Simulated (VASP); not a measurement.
# Mg33S31 (a cell with a defect) in VASP: further runs

The runs below take Mg33S31 (a cell with a defect) through single point, with PBEsol, HSE06.

All numbers are computed with VASP 6.6.1; they aren't measurements. Logs are shortened: lines on timing, memory, paths and dates and some standing lists are left out, and cuts for length are marked.

## (1) The cell of the first run

The cell holds a defect, 64 atoms: a = 10.364 Å, b = 10.364 Å, c = 10.364 Å, α = 90.00°, β = 90.00°, γ = 90.00°.

## (2) Single point, PBEsol

Contents of INCAR:

```
SYSTEM = Mg33S31
ALGO = Normal ; EDIFF = 1E-6
ENCUT = 400 ; GGA = PS
GGA_COMPAT = .FALSE. ; ISIF = 2
ISMEAR = -1 ; ISYM = -1
LASPH = .TRUE. ; LCHARG = .TRUE.
LELF = .TRUE. ; LREAL = Auto
LVHAR = .TRUE. ; LWAVE = .FALSE.
NBANDS = 164 ; NELECT = 254.0
NELM = 120 ; PREC = Accurate
SIGMA = 0.05
```

Contents of KPOINTS:

```
explicit points
1
Reciprocal
  0.25000000   0.25000000   0.25000000 1
```

Contents of POSCAR:

```
Mg33S31
1.0
   10.3639610000      0.0000000000      0.0000000000
    0.0000000000     10.3639610000      0.0000000000
    0.0000000000      0.0000000000     10.3639610000
S Mg
31 33
Direct
    0.2490920000      0.9978920000      0.9979550000
    0.2487430000      0.9890050000      0.5022160000
    0.2486030000      0.5019020000      0.9893270000
    0.7492410000      0.9999900000      0.0006290000
    0.7495550000      0.9982760000      0.5018860000
    0.7489440000      0.5012200000      0.9993910000
    0.7607380000      0.5009790000      0.5018520000
    0.9956560000      0.2491970000      0.0028070000
    0.9811270000      0.2377070000      0.5029020000
    0.9990550000      0.7504000000      0.9984470000
    0.0032350000      0.7467650000      0.4990920000
    0.4992180000      0.2505060000      0.0051370000
    0.4973250000      0.2539500000      0.5046360000
    0.5008770000      0.7525730000      0.0023840000
    0.5119840000      0.7654970000      0.5021660000
    0.9955300000      0.0024490000      0.2494520000
    0.9993950000      0.9977950000      0.7510850000
    0.9799570000      0.5025730000      0.2379470000
    0.0043040000      0.4986790000      0.7466250000
    0.4989950000      0.0040130000      0.2513120000
    0.5012170000      0.0013430000      0.7536720000
    0.4951770000      0.5033480000      0.2568710000
    0.5120900000      0.5012200000      0.7671450000
    0.2462580000      0.2529200000      0.2531030000
    0.2469350000      0.2417460000      0.7698430000
    0.2463370000      0.7698270000      0.2417260000
    0.2526000000      0.7479850000      0.7486620000
    0.7452740000      0.2506800000      0.2514140000
    0.7480160000      0.2486730000      0.7546390000
    0.7474030000      0.7537220000      0.2492220000
    0.7520420000      0.7500790000      0.7510060000
    0.2928170000      0.4527300000      0.4508810000
    0.9998010000      0.9997090000      0.0001370000
    0.9973060000      0.9929240000      0.4996920000
    0.9970030000      0.4991010000      0.9927620000
    0.0266360000      0.4873080000      0.4869490000
    0.4983570000      0.0019730000      0.0029760000
    0.5000630000      0.0073180000      0.5023670000
    0.4989950000      0.5013930000      0.0091380000
    0.5255920000      0.5240520000      0.5265050000
    0.2476080000      0.2493100000      0.0099090000
    0.2232600000      0.2232900000      0.5270080000
    0.2505990000      0.7522810000      0.9940200000
    0.2611010000      0.7224260000      0.4910730000
    0.7471070000      0.2513420000      0.0035920000
    0.7412680000      0.2486980000      0.5025020000
    0.7499830000      0.7497480000      0.0002170000
    0.7568700000      0.7513330000      0.4998000000
    0.2474390000      0.0098660000      0.2493630000
    0.2507680000      0.9938240000      0.7523890000
    0.2206700000      0.5275880000      0.2223490000
    0.2625770000      0.4902790000      0.7202500000
    0.7468900000      0.0027770000      0.2520380000
    0.7503740000      0.9994140000      0.7504150000
    0.7399010000      0.5016260000      0.2502080000
    0.7574220000      0.4990580000      0.7520040000
    0.9971630000      0.2534190000      0.2540490000
    0.9971140000      0.2495380000      0.7533090000
    0.9963310000      0.7532730000      0.2501850000
    0.0036210000      0.7474080000      0.7479950000
    0.4948050000      0.2539020000      0.2553230000
    0.4969720000      0.2524030000      0.7541920000
    0.4963030000      0.7531400000      0.2536690000
    0.5001970000      0.7517340000      0.7527000000
```

Potentials or basis: VASP PAW PBE potentials, release 64 (S, Mg).

On the command line:

```console
$ cat potpaw_PBE.64/S/POTCAR potpaw_PBE.64/Mg/POTCAR > POTCAR
$ mpirun -np 1 vasp_std > vasp.out
```

OUTCAR:

```text
SYSTEM = Mg33S31
   EDIFF = 1E-6
   ENCUT = 400
   GGA = PS
   ISIF = 2
   ISMEAR = -1
   ISYM = -1
   LASPH = .TRUE.
   LREAL = Auto
   NELECT = 254.0
   NELM = 120
   PREC = Accurate

 ion  position               nearest neighbor table
   1  0.249  0.998  0.998-  50 2.55  43 2.55  33 2.58  37 2.58  49 2.61  41 2.61
   2  0.249  0.989  0.502-  42 2.46  50 2.59  34 2.61  38 2.61  49 2.63  44 2.77
   3  0.249  0.502  0.989-  51 2.45  43 2.60  39 2.60  35 2.61  41 2.63  52 2.80
   4  0.749  1.000  0.001-  54 2.59  47 2.59  33 2.60  37 2.60  45 2.61  53 2.61
   5  0.750  0.998  0.502-  48 2.56  34 2.57  54 2.58  38 2.59  53 2.59  46 2.60
   6  0.749  0.501  0.999-  56 2.57  35 2.57  47 2.58  45 2.59  39 2.59  55 2.60
   7  0.761  0.501  0.502-  40 2.46  56 2.59  48 2.60  55 2.62  46 2.62  36 2.76
   8  0.996  0.249  0.003-  45 2.58  58 2.59  33 2.59  35 2.59  57 2.60  41 2.61
   9  0.981  0.238  0.503-  46 2.49  42 2.53  34 2.54  57 2.59  58 2.60  36 2.63
  10  0.999  0.750  0.998-  47 2.58  33 2.58  60 2.60  35 2.61  43 2.61  59 2.61
  11  0.003  0.747  0.499-  34 2.55  48 2.55  60 2.58  59 2.58  44 2.69  36 2.70
  12  0.499  0.251  0.005-  45 2.57  37 2.58  61 2.59  39 2.60  62 2.60  41 2.61
  13  0.497  0.254  0.505-  46 2.53  38 2.56  61 2.58  62 2.59  40 2.82  42 2.87  32 3.01
  14  0.501  0.753  0.002-  47 2.58  37 2.58  64 2.59  43 2.60  39 2.60  63 2.60
  15  0.512  0.765  0.502-  38 2.51  40 2.52  48 2.54  63 2.58  64 2.60  44 2.64
  16  0.996  0.002  0.249-  53 2.58  59 2.58  33 2.58  34 2.60  57 2.60  49 2.61
  17  0.999  0.998  0.751-  54 2.58  33 2.58  60 2.60  50 2.61  34 2.61  58 2.61
  18  0.980  0.503  0.238-  55 2.49  51 2.51  35 2.55  57 2.59  59 2.61  36 2.63
  19  0.004  0.499  0.747-  35 2.55  56 2.56  60 2.58  58 2.58  52 2.69  36 2.70
  20  0.499  0.004  0.251-  53 2.57  37 2.57  61 2.59  63 2.60  38 2.60  49 2.61
  21  0.501  0.001  0.754-  54 2.58  37 2.58  64 2.59  50 2.60  62 2.60  38 2.61
  22  0.495  0.503  0.257-  55 2.54  39 2.57  61 2.59  63 2.59  40 2.82  51 2.88  32 2.95
  23  0.512  0.501  0.767-  40 2.51  39 2.51  56 2.55  62 2.59  64 2.60  52 2.63
  24  0.246  0.253  0.253-  49 2.52  41 2.52  61 2.58  57 2.58  42 2.87  51 2.88  32 2.95
  25  0.247  0.242  0.770-  41 2.49  42 2.54  50 2.58  58 2.60  62 2.60  52 2.63
  26  0.246  0.770  0.242-  49 2.49  51 2.53  43 2.57  59 2.60  63 2.60  44 2.63
  27  0.253  0.748  0.749-  43 2.54  50 2.55  64 2.57  60 2.58  44 2.68  52 2.69
  28  0.745  0.251  0.251-  45 2.57  53 2.57  61 2.60  55 2.60  46 2.60  57 2.61
  29  0.748  0.249  0.755-  45 2.58  58 2.58  54 2.58  56 2.60  62 2.60  46 2.61
  30  0.747  0.754  0.249-  59 2.58  47 2.58  53 2.58  48 2.60  63 2.60  55 2.61
  31  0.752  0.750  0.751-  47 2.58  54 2.58  56 2.60  48 2.60  60 2.61  64 2.61
  32  0.293  0.453  0.451-  51 2.60  42 2.61  40 2.64  36 2.81  52 2.84  44 2.85  22 2.95  24 2.95
                            13 3.01  61 3.57
  33  1.000  1.000  0.000-  17 2.58   1 2.58  10 2.58  16 2.58   8 2.59   4 2.60  59 3.64  58 3.64
                            49 3.64  41 3.65  43 3.65  50 3.66
  34  0.997  0.993  0.500-   9 2.54  11 2.55   5 2.57  16 2.60  17 2.61   2 2.61  42 3.36  48 3.53
                            59 3.59  60 3.62  54 3.65  53 3.65
  35  0.997  0.499  0.993-  18 2.55  19 2.55   6 2.57   8 2.59  10 2.61   3 2.61  51 3.34  56 3.52
                            58 3.58  60 3.61  47 3.65  45 3.65
  36  0.027  0.487  0.487-  18 2.63   9 2.63  11 2.70  19 2.70   7 2.76  32 2.81  51 3.43  57 3.43
                            42 3.44  52 3.44  44 3.44
  37  0.498  0.002  0.003-  20 2.57  12 2.58  21 2.58   1 2.58  14 2.58   4 2.60  49 3.65  53 3.65
[... 258 lines left out ...]
  Thomas-Fermi vector in A             =   2.132721
   LORBIT       =      0    0 simple, 1 ext, 2 COOP (PROOUT), +10 PAW based schemes
   GGA     = PS    functional components
   LHFCALC =     F    Hartree Fock is set to
   AEXX    =    0.0000 exact exchange contribution
   IVDW    =     0    specifies the selected vdW correction
   LEPSILON=     F    determine dielectric tensor
   LRPA    =     F    only Hartree local field effects (RPA)
 non-spin polarized calculation
  energy-cutoff  :      400.00
  volume of cell :     1113.21
 maximum number of plane-waves:     20186
 NGX is ok and might be reduce to    70

 number of electron     254.0000005 magnetization

 Free energy of the ion-electron system (eV)
  ---------------------------------------------------
  ext. energy  EPLUGINS =         0.00000000
  ---------------------------------------------------
  free energy    TOTEN  =      -267.04429402 eV

  energy without entropy =     -267.02276343  energy(sigma->0) =     -267.03352872

 E-fermi :   6.7560     XC(G=0):  -9.9100

 val. band max:        6.5633065681   @ k =   0.2500   0.2500   0.2500
 cond. band min:       6.9560426974   @ k =   0.2500   0.2500   0.2500
 fundamental gap:      0.3927361293
 Fermi energy:         6.7560165265

 k-point     1 :       0.2500    0.2500    0.2500
  band No.  band energies     occupation
      1      -8.9262      2.00000
      2      -8.5697      2.00000
      3      -8.5571      2.00000
      4      -8.4842      2.00000
      5      -8.2430      2.00000
      6      -8.2236      2.00000
[... 131 lines left out ...]
    138       8.3478      0.00000
    139       8.3795      0.00000
 [bands above 139 left out]

------------------------ aborting loop because EDIFF is reached ----------------------------------------

  FORCE on cell =-STRESS in cart. coord.  units (eV):
  Direction    XX          YY          ZZ          XY          YZ          ZX
  --------------------------------------------------------------------------------------
  -------------------------------------------------------------------------------------
  Total       28.4947798     27.9204043     27.8499825      2.7735963     -6.7040234      3.4076093
  in kB       41.0108317     40.1841675     40.0828136      3.9918712     -9.6486998      4.9043682
  external PRESSURE =      40.4259376 kB  Pullay stress =       0.0000000 kB

 VOLUME and BASIS-vectors are now :
 -----------------------------------------------------------------------------
  energy-cutoff  :      400.00
  volume of cell :     1113.21
      direct lattice vectors                 reciprocal lattice vectors
    10.363961000  0.000000000  0.000000000     0.096488206  0.000000000  0.000000000
     0.000000000 10.363961000  0.000000000     0.000000000  0.096488206  0.000000000
     0.000000000  0.000000000 10.363961000     0.000000000  0.000000000  0.096488206

 POSITION                                       TOTAL-FORCE (eV/Angst)
 -----------------------------------------------------------------------------------
      2.58158     10.34211     10.34277         0.000381      0.002779      0.003602
      2.57796     10.25001      5.20495         0.004593      0.018124     -0.005914
      2.57651      5.20169     10.25335        -0.004296     -0.006964      0.002691
      7.76510     10.36386      0.00652         0.000812     -0.003746      0.000690
      7.76836     10.34609      5.20153         0.002048      0.005019      0.000919
      7.76203      5.19462     10.35765        -0.004736     -0.000235      0.004620
[... 56 lines left out ...]
      5.14366      7.80551      2.62902         0.012195      0.002349     -0.008228
      5.18402      7.79094      7.80095        -0.015388      0.007318      0.007151
 -----------------------------------------------------------------------------------
    total drift:                                0.005161      0.014087      0.013910

  FREE ENERGIE OF THE ION-ELECTRON SYSTEM (eV)
  ---------------------------------------------------
  free  energy   TOTEN  =      -267.0442940234 eV

  energy  without entropy=     -267.0227634262  energy(sigma->0) =     -267.03352872
```

It took 7.7 min on 1 thread of Intel Xeon Platinum 8375C at 2.90GHz (Ice Lake), shared host; peak memory 0.68 GiB.

What came out:

- Free energy: -267.0443 eV
- Largest force: 0.050 eV/Å

Forces on the atoms (eV/Å):
```
S    0.000  0.003  0.004
S    0.005  0.018 -0.006
S   -0.004 -0.007  0.003
S    0.001 -0.004  0.001
S    0.002  0.005  0.001
S   -0.005  0.000  0.005
S   -0.010 -0.009 -0.008
S    0.006 -0.003  0.013
S    0.019  0.005  0.000
S    0.002  0.002 -0.002
S    0.010 -0.002 -0.009
S   -0.007  0.006 -0.008
S   -0.013  0.010  0.001
S    0.002  0.001  0.011
S   -0.008 -0.017 -0.001
S    0.005  0.013  0.003
S   -0.004  0.006 -0.005
S    0.012 -0.009  0.003
S   -0.004 -0.016 -0.001
S   -0.003 -0.008  0.006
S   -0.002  0.003 -0.002
S   -0.003  0.010 -0.009
S    0.002 -0.007 -0.014
S   -0.013 -0.001 -0.001
S    0.007  0.002 -0.027
S    0.009 -0.026  0.010
S    0.005  0.010 -0.004
S    0.006  0.007  0.010
S    0.000 -0.001 -0.013
S   -0.011 -0.007  0.008
S   -0.008  0.004  0.001
Mg   0.019  0.005  0.003
Mg  -0.006  0.001  0.002
Mg   0.004 -0.014 -0.003
Mg   0.001  0.000 -0.002
Mg  -0.014  0.014  0.014
Mg   0.007 -0.003 -0.006
Mg  -0.005  0.006  0.003
Mg   0.009  0.000  0.004
Mg   0.025  0.019  0.009
Mg  -0.002 -0.005  0.017
Mg  -0.018 -0.046  0.009
Mg   0.002  0.003 -0.013
Mg  -0.007 -0.005  0.020
Mg  -0.003 -0.003 -0.014
Mg  -0.007  0.004  0.008
Mg  -0.001  0.006  0.006
Mg   0.010 -0.002 -0.009
Mg  -0.002  0.013 -0.003
Mg   0.008 -0.019  0.007
Mg  -0.008  0.006 -0.031
Mg  -0.015  0.026  0.011
Mg   0.000 -0.010 -0.009
Mg  -0.006  0.008  0.012
Mg   0.006  0.008 -0.005
Mg   0.004 -0.009  0.008
Mg   0.002 -0.002 -0.013
Mg  -0.013  0.008  0.011
Mg  -0.010  0.004  0.004
Mg   0.011 -0.007 -0.007
Mg  -0.001 -0.002 -0.004
Mg   0.015 -0.002  0.000
Mg   0.012  0.002 -0.008
Mg  -0.015  0.007  0.007
```

Levels at points of the mesh, in eV from the Fermi level:
```
           k point  band 124  band 125  band 126  band 127  band 128  band 129  band 130  band 131
(0.25, 0.25, 0.25)     -3.16     -2.53     -0.41     -0.19      0.20      0.29      0.42      0.60
```

Caveat: the cell carries a net charge on a neutralising background, which shifts energy and pressure; the cell is charged against a uniform background, so pressure and absolute levels hang on convention; the PAW data sets were made with another functional, which shifts forces and pressure a little.

## (3) Single point, HSE06

Contents of POSCAR:

```
Mg33S31
1.0
   10.3639610000      0.0000000000      0.0000000000
    0.0000000000     10.3639610000      0.0000000000
    0.0000000000      0.0000000000     10.3639610000
S Mg
31 33
Direct
    0.2482790000      0.9959520000      0.0036710000
    0.2511530000      0.0195440000      0.4996900000
    0.2503060000      0.5000560000      0.9800440000
    0.7476420000      0.9974540000      0.0023780000
    0.7465750000      0.9962730000      0.5018330000
    0.7461960000      0.4981890000      0.0039100000
    0.7696200000      0.5009260000      0.4995950000
    0.9994800000      0.2493110000      0.0010970000
    0.0017800000      0.2515990000      0.5007370000
    0.9984890000      0.7472140000      0.0035480000
    0.0000410000      0.7500230000      0.5025000000
    0.4974310000      0.2483920000      0.0035080000
    0.5004430000      0.2499500000      0.5025500000
    0.4958440000      0.7456230000      0.0041910000
    0.4843490000      0.7340680000      0.5035070000
    0.9987460000      0.9964830000      0.2523580000
    0.9995030000      0.9986180000      0.7506880000
    0.9999600000      0.4971510000      0.2499940000
    0.0019520000      0.4993730000      0.7480210000
    0.4960300000      0.9955170000      0.2544330000
    0.4975520000      0.9964670000      0.7512850000
    0.4848700000      0.4961750000      0.2646730000
    0.5002080000      0.4973940000      0.7503090000
    0.2472580000      0.2497410000      0.2498200000
    0.2495770000      0.2518400000      0.7480420000
    0.2463290000      0.7351190000      0.2643330000
    0.2474710000      0.7500840000      0.7502030000
    0.7466950000      0.2486650000      0.2523870000
    0.7488770000      0.2493790000      0.7507760000
    0.7455530000      0.7456960000      0.2544460000
    0.7466590000      0.7473390000      0.7512560000
    0.3115480000      0.5614440000      0.4377400000
    0.9970910000      0.9985000000      0.0014040000
    0.9958340000      0.0042090000      0.5014880000
    0.9953170000      0.4982030000      0.9958070000
    0.0120890000      0.4993550000      0.5006720000
    0.4989310000      0.9971920000      0.0026590000
    0.4999070000      0.0005140000      0.5030490000
    0.4993840000      0.4968350000      0.9997760000
    0.5460300000      0.4829190000      0.5175490000
    0.2485010000      0.2450990000      0.9957890000
    0.2496130000      0.2619410000      0.5004430000
    0.2470810000      0.7492540000      0.9999600000
    0.2329420000      0.7959830000      0.5175350000
    0.7485870000      0.2469530000      0.0015510000
    0.7543820000      0.2456380000      0.5014580000
    0.7472010000      0.7487490000      0.0027630000
    0.7504170000      0.7495550000      0.5029710000
    0.2471870000      0.9999480000      0.2503630000
    0.2486070000      0.0040010000      0.7546250000
    0.2324010000      0.4821440000      0.2034080000
    0.2493810000      0.4993840000      0.7377350000
    0.7475720000      0.9973620000      0.2511290000
    0.7487730000      0.9986050000      0.7530380000
    0.7502850000      0.4969980000      0.2505840000
    0.7541320000      0.4984450000      0.7547010000
    0.9959480000      0.2457600000      0.2507580000
    0.9985930000      0.2483240000      0.7514590000
    0.9950090000      0.7475470000      0.2521770000
    0.9960760000      0.7492070000      0.7541110000
    0.4977910000      0.2449030000      0.2521750000
    0.4995240000      0.2459130000      0.7542350000
    0.4991600000      0.7490800000      0.2507080000
    0.4976740000      0.7475160000      0.7549100000
```

Contents of INCAR.step1:

```
PREC = Accurate ; ENCUT = 400
EDIFF = 1E-5 ; ISMEAR = -1
SIGMA = 0.05 ; LREAL = Auto
LASPH = True ; NELM = 120
ALGO = Normal ; ISIF = 2
LWAVE = True ; LCHARG = False
NBANDS = 164 ; GGA = PE
NELECT = 250.0 ; ISYM = -1
GGA_COMPAT = False
```

Contents of INCAR.step2:

```
PREC = Accurate ; ENCUT = 400
EDIFF = 1E-6 ; ISMEAR = -1
SIGMA = 0.05 ; LREAL = Auto
LASPH = True ; NELM = 120
ALGO = Normal ; ISIF = 2
LWAVE = False ; LCHARG = False
GGA = PE ; LHFCALC = True
HFSCREEN = 0.2079 ; PRECFOCK = Fast
NBANDS = 164 ; ISTART = 1
NELECT = 250.0 ; ISYM = -1
GGA_COMPAT = False
```

KPOINTS is that of step 2.

Potentials or basis: VASP PAW PBE potentials, release 64 (S, Mg).

On the command line:

```console
$ cat potpaw_PBE.64/S/POTCAR potpaw_PBE.64/Mg/POTCAR > POTCAR
$ cp INCAR.step1 INCAR
$ mpirun -np 1 vasp_std > vasp.out
$ cp INCAR.step2 INCAR
$ mpirun -np 1 vasp_std > vasp.out
```

Run time: 44 min. Hardware: 1 thread of Intel Xeon Platinum 8375C at 2.90GHz (Ice Lake), shared host; peak memory 0.99 GiB.

Results (log left out):

| Quantity | Value |
| --- | --- |
| Free energy | -318.1835 eV |
| Largest force | 0.114 eV/Å |

Forces on the atoms (eV/Å):
```
S    0.006 -0.001  0.015
S    0.000 -0.098 -0.010
S    0.003  0.009  0.105
S   -0.001  0.001  0.004
S   -0.015 -0.010 -0.002
S   -0.009 -0.002  0.006
S   -0.094 -0.003  0.001
S   -0.002 -0.003  0.001
S    0.005  0.003 -0.010
S    0.012 -0.005 -0.003
S    0.047  0.011 -0.005
S   -0.005  0.009  0.003
S   -0.002  0.042 -0.004
S   -0.011 -0.006  0.008
S   -0.051 -0.040 -0.012
S    0.012  0.001  0.009
S    0.000  0.003 -0.001
S    0.053 -0.001 -0.005
S   -0.005  0.003  0.003
S   -0.014 -0.010  0.009
S   -0.002  0.001 -0.013
S   -0.035  0.011  0.031
S    0.006 -0.003 -0.049
S    0.005  0.042  0.001
S    0.006 -0.005 -0.003
S    0.014 -0.046  0.049
S    0.002  0.003 -0.041
S   -0.002  0.008  0.007
S    0.000 -0.001 -0.002
S   -0.008 -0.006  0.010
S   -0.003 -0.002 -0.012
Mg   0.065  0.070 -0.062
Mg  -0.002 -0.003 -0.001
Mg  -0.008  0.004  0.000
Mg  -0.007  0.005 -0.008
Mg  -0.054 -0.015  0.011
Mg   0.000 -0.003 -0.002
Mg   0.001  0.032  0.002
Mg   0.007  0.002 -0.027
Mg   0.081 -0.026  0.025
Mg  -0.005 -0.008 -0.011
Mg  -0.015 -0.051  0.020
Mg  -0.005  0.001 -0.033
Mg  -0.026  0.079  0.020
Mg   0.003 -0.002 -0.006
Mg   0.008 -0.009  0.003
Mg   0.004 -0.002 -0.008
Mg   0.037  0.005  0.002
Mg  -0.001  0.030  0.000
Mg   0.000  0.011  0.008
Mg  -0.025 -0.019 -0.085
Mg  -0.012 -0.017  0.052
Mg  -0.001  0.001  0.001
Mg  -0.001 -0.002  0.001
Mg   0.026  0.004 -0.006
Mg   0.011  0.002  0.009
Mg   0.000 -0.004 -0.001
Mg   0.000 -0.001  0.003
Mg  -0.008  0.002 -0.002
Mg  -0.005  0.002  0.008
Mg   0.003 -0.010  0.000
Mg  -0.002 -0.004 -0.002
Mg   0.014  0.012 -0.016
Mg   0.007  0.004  0.014
```

Levels at points of the mesh, in eV from the Fermi level:
```csv
k point,band 121,band 122,band 123,band 124,band 125,band 126,band 127,band 128,band 129,band 130
"(0.25, 0.25, 0.25)",-2.48,-2.41,-2.26,-2.22,-1.22,1.73,1.90,2.26,2.49,2.52
```

Caveat: the cell carries a net charge on a neutralising background, which shifts energy and pressure; the cell is charged against a uniform background, so pressure and absolute levels hang on convention; the PAW data sets were made with another functional, which shifts forces and pressure a little.

(Continued in part 2 of 2.)
